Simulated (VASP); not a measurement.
# Tc (P-3m1) in VASP: a series of runs, part 2 of 2

VASP 6.6.1.

**3. Relaxation of the atoms, PBE**

Contents of INCAR:

```
SYSTEM = Tc
PREC = Accurate
ENCUT = 450
EDIFF = 1E-7
ISMEAR = 1
SIGMA = 0.15
LREAL = .False.
LASPH = .True.
NELM = 120
ALGO = Normal
ISIF = 2
LWAVE = .False.
LCHARG = .False.
GGA = PE
IBRION = 2
NSW = 80
EDIFFG = -0.01
GGA_COMPAT = .False.
NELMIN = 4
```

Contents of KPOINTS:

```
regular mesh
0
Gamma
  7 7 4
  0 0 0
```

Contents of POSCAR:

```
Tc
1.0
    2.7400000000      0.0000000000      0.0000000000
   -1.3700000000      2.3729100000      0.0000000000
    0.0000000000      0.0000000000      4.3980000000
Tc
2
Direct
    0.3333330000      0.6666670000      0.2727380000
    0.6666666667      0.3333333333      0.7500000000
```

Potentials or basis: VASP PAW PBE potentials, release 64 (Tc_pv).

On the command line:

```bash
cat potpaw_PBE.64/Tc_pv/POTCAR > POTCAR
mpirun -np 1 vasp_std > vasp.out
```

OUTCAR:

```text
SYSTEM = Tc
   PREC = Accurate
   ENCUT = 450
   EDIFF = 1E-7
   ISMEAR = 1
   LREAL = .False.
   LASPH = .True.
   NELM = 120
   ISIF = 2
   GGA = PE
   IBRION = 2
   NSW = 80
   EDIFFG = -0.01
   NELMIN = 4

 ion  position               nearest neighbor table
   1  0.333  0.667  0.273-   2 2.63   2 2.63   2 2.63   2 2.79   2 2.79   2 2.79
   2  0.667  0.333  0.750-   1 2.63   1 2.63   1 2.63   1 2.79   1 2.79   1 2.79

  LATTYP: Found a hexagonal cell.
 ALAT       =     2.7400000000
 C/A-ratio  =     1.6051094891

  Lattice vectors:

 A1 = (   2.7400000000,   0.0000000000,   0.0000000000)
 A2 = (  -1.3700000000,   2.3729100000,   0.0000000000)
 A3 = (   0.0000000000,   0.0000000000,   4.3980000000)

Analysis of symmetry for initial positions (statically):
=====================================================================
 Subroutine PRICEL returns:
 Original cell was already a primitive cell.

 Routine SETGRP: Setting up the symmetry group for a
 hexagonal supercell.

 Subroutine GETGRP returns: Found 12 space group operations
 (whereof  6 operations were pure point group operations)
 out of a pool of 24 trial point group operations.

The static configuration has the point symmetry C_3v.
 The point group associated with its full space group is D_3d.

Analysis of symmetry for dynamics (positions and initial velocities):
=====================================================================
 Subroutine PRICEL returns:
 Original cell was already a primitive cell.

 Routine SETGRP: Setting up the symmetry group for a
 hexagonal supercell.

 Subroutine GETGRP returns: Found 12 space group operations
 (whereof  6 operations were pure point group operations)
 out of a pool of 24 trial point group operations.

The dynamic configuration has the point symmetry C_3v.
 The point group associated with its full space group is D_3d.

 Subroutine INISYM returns: Found 12 space group operations
 (whereof  6 operations are pure point group operations),
 and found     1 'primitive' translations

----------------------------------------------------------------------------------------

                                     Primitive cell

  volume of cell :      28.5948

  direct lattice vectors                    reciprocal lattice vectors
     2.740000000  0.000000000  0.000000000     0.364963504  0.210711742  0.000000000
    -1.370000000  2.372910000  0.000000000     0.000000000  0.421423484  0.000000000
     0.000000000  0.000000000  4.398000000     0.000000000  0.000000000  0.227376080

  length of vectors
     2.740000000  2.740000341  4.398000000     0.421423537  0.421423484  0.227376080

  position of ions in fractional coordinates (direct lattice)
     0.333333000  0.666667000  0.272738000
     0.666666667  0.333333333  0.750000000

  ion indices of the primitive-cell ions
   primitive index   ion index
                 1           1
                 2           2

----------------------------------------------------------------------------------------

 KPOINTS: regular mesh

[... 24 lines left out ...]
  0.000000  0.000000  0.000000      1.000000
  0.142857  0.000000  0.000000      6.000000
  0.285714  0.000000  0.000000      6.000000
  0.428571  0.000000  0.000000      6.000000
  0.142857  0.142857  0.000000      6.000000
  0.285714  0.142857  0.000000     12.000000
[... 16 lines left out ...]
  0.285714  0.000000  0.500000      6.000000
  0.428571  0.000000  0.500000      6.000000
 [... further k-points ...]
   k-points           NKPTS =     28   k-points in BZ     NKDIM =     28   number of bands    NBANDS=     17
   number of dos      NEDOS =    301   number of ions     NIONS =      2
   total plane-waves  NPLWV =  12000
   dimension x,y,z NGX =    20 NGY =   20 NGZ =   30
   dimension x,y,z NGXF=    40 NGYF=   40 NGZF=   60
   ions per type =               2
   NGX,Y,Z   is equivalent  to a cutoff of  12.13, 12.13, 11.34 a.u.
   NGXF,Y,Z  is equivalent  to a cutoff of  24.27, 24.27, 22.68 a.u.
 SYSTEM =  Tc
   PREC   = accura    normal or accurate (medium, high low for compatibility)
   ISTART =      0    job   : 0-new  1-cont  2-samecut
   ICHARG =      2    charge: 1-file 2-atom 10-const
   ISPIN  =      1    spin polarized calculation?
   LNONCOLLINEAR =      F non collinear calculations
   LSORBIT =      F    spin-orbit coupling
   LASPH  =      T    aspherical Exc in radial PAW
   ENCUT  =  450.0 eV  33.07 Ry    5.75 a.u.   4.74  4.74  7.61*2*pi/ulx,y,z
   NELM   =    120;   NELMIN=  4; NELMDL= -5     # of ELM steps
   EDIFF  = 0.1E-06   stopping-criterion for ELM
   LREAL  =      F    real-space projection
   EDIFFG = -.1E-01   stopping-criterion for IOM
   NSW    =     80    number of steps for IOM
   IBRION =      2    ionic relax: 0-MD 1-quasi-New 2-CG
   NFREE  =      1    steps in history (QN), initial steepest desc. (CG)
   ISIF   =      2    stress and relaxation
   ISYM   =      2    0-nonsym 1-usesym 2-fastsym
   POTIM  = 0.5000    time-step for ionic-motion
   TEBEG  =    0.0;   TEEND  =   0.0 temperature during run
   PSTRESS=    0.0 pullay stress
   NELECT =      26.0000    total number of electrons
   NUPDOWN=      -1.0000    fix difference up-down
   EMIN   =  10.00;   EMAX   =-10.00  energy-range for DOS
   EFERMI =   0.00;   METHOD = LEGACY
   ISMEAR =     1;   SIGMA  =   0.15  broadening in eV -4-tet -1-fermi 0-gaus
   EFERMI_NEDOS =   21; number of points for ismear=-14 and -15
   IALGO  =     38    algorithm
   IMIX   =      4    mixing-type and parameters
     AMIX     =   0.40;   BMIX     =  1.00
     AMIX_MAG =   1.60;   BMIX_MAG =  1.00
  volume/ion in A,a.u.               =      14.30        96.48
  Fermi-wavevector in a.u.,A,eV,Ry     =   1.586002  2.997108 34.224105  2.515401
  Thomas-Fermi vector in A             =   2.685380
   LORBIT       =      0    0 simple, 1 ext, 2 COOP (PROOUT), +10 PAW based schemes
   GGA     = PE    functional components
   LHFCALC =     F    Hartree Fock is set to
   AEXX    =    0.0000 exact exchange contribution
   IVDW    =     0    specifies the selected vdW correction
   LEPSILON=     F    determine dielectric tensor
   LRPA    =     F    only Hartree local field effects (RPA)
 conjugate gradient relaxation of ions
 non-spin polarized calculation
 Methfessel and Paxton  Order N= 1 SIGMA  =   0.15
  energy-cutoff  :      450.00
  volume of cell :       28.59
 maximum number of plane-waves:       640
 NGX is ok and might be reduce to    20

--------------------------------------- Ionic step        1  -------------------------------------------

 number of electron      25.9999998 magnetization

 Free energy of the ion-electron system (eV)
  ---------------------------------------------------
  ext. energy  EPLUGINS =         0.00000000
  ---------------------------------------------------
  free energy    TOTEN  =       -20.70879228 eV

  energy without entropy =      -20.70670547  energy(sigma->0) =      -20.70809668

------------------------ aborting loop because EDIFF is reached ----------------------------------------

  FORCE on cell =-STRESS in cart. coord.  units (eV):
  Direction    XX          YY          ZZ          XY          YZ          ZX
  --------------------------------------------------------------------------------------
  -------------------------------------------------------------------------------------
  Total        0.3354022      0.3354023      0.9335738      0.0000000      0.0000000      0.0000000
  in kB       18.7927084     18.7927146     52.3084882      0.0000000      0.0000000      0.0000000
  external PRESSURE =      29.9646371 kB  Pullay stress =       0.0000000 kB
[... 59 lines left out ...]
--------------------------------------- Ionic step        3  -------------------------------------------

 number of electron      25.9999998 magnetization

 Free energy of the ion-electron system (eV)
  ---------------------------------------------------
  ext. energy  EPLUGINS =         0.00000000
  ---------------------------------------------------
  free energy    TOTEN  =       -20.70969397 eV

  energy without entropy =      -20.70865434  energy(sigma->0) =      -20.70934743

 E-fermi :  12.6276     XC(G=0): -13.7972

 val. band max:       12.6144676286   @ k =   0.0000   0.0000   0.0000
 cond. band min:      12.6428114187   @ k =   0.2857   0.0000   0.5000
 fundamental gap:      0.0283437901
 Fermi energy:        12.6275645420

 k-point     1 :       0.0000    0.0000    0.0000
  band No.  band energies     occupation
      1     -26.7922      2.00000
      2     -25.6822      2.00000
      3     -25.6822      2.00000
      4     -25.4875      2.00000
      5     -25.4875      2.00000
      6     -25.4373      2.00000
[... 457 lines left out ...]
      4     -25.8213      2.00000
      5     -25.7510      2.00000
      6     -25.7459      2.00000
[... 9 lines left out ...]
     16      15.6760      0.00000
     17      16.5103      0.00000

 [... further k-points ...]
[... 5 lines left out ...]
  --------------------------------------------------------------------------------------
  -------------------------------------------------------------------------------------
  Total        0.3078894      0.3078895      0.8025001      0.0000000      0.0000000      0.0000000
  in kB       17.2511610     17.2511668     44.9643816      0.0000000      0.0000000      0.0000000
  external PRESSURE =      26.4889031 kB  Pullay stress =       0.0000000 kB
[... 17 lines left out ...]
  FREE ENERGIE OF THE ION-ELECTRON SYSTEM (eV)
  ---------------------------------------------------
  free  energy   TOTEN  =       -20.7096939708 eV

  energy  without entropy=      -20.7086543351  energy(sigma->0) =      -20.70934743

 reached required accuracy - stopping structural energy minimisation
```

Wall time 17 s (1 thread of AMD EPYC 7R43 (Zen 3), shared host); peak memory 0.1 GiB.

What came out:

- Free energy: -20.7097 eV
- Energy gained by relaxing: 0.5 meV/atom
- Ionic steps: 3
- Pressure after relaxing: 2.6 GPa
- Band gap on the k mesh: zero (bands 13 and 14 overlap by 2.77 eV)

Step by step:
```tsv
step	energy change (eV)	largest force (eV/Å)	pressure (GPa)
1	0.0000	0.1435	3.00
2	-0.0009	0.0122	2.62
3	-0.0009	0.0000	2.65
```

Final structure:
```
CELL_PARAMETERS angstrom
2.74000 0.00000 0.00000
-1.37000 2.37291 0.00000
0.00000 0.00000 4.39800
ATOMIC_POSITIONS crystal
Tc 0.33333 0.66667 0.27129
Tc 0.66667 0.33333 0.75145
```

Caveat: the k points lie up to 0.38 Å⁻¹ apart, too coarse for converged energies and pressures of a metal.

The gap in the log of VASP goes by the Fermi energy; the results here count the filled bands.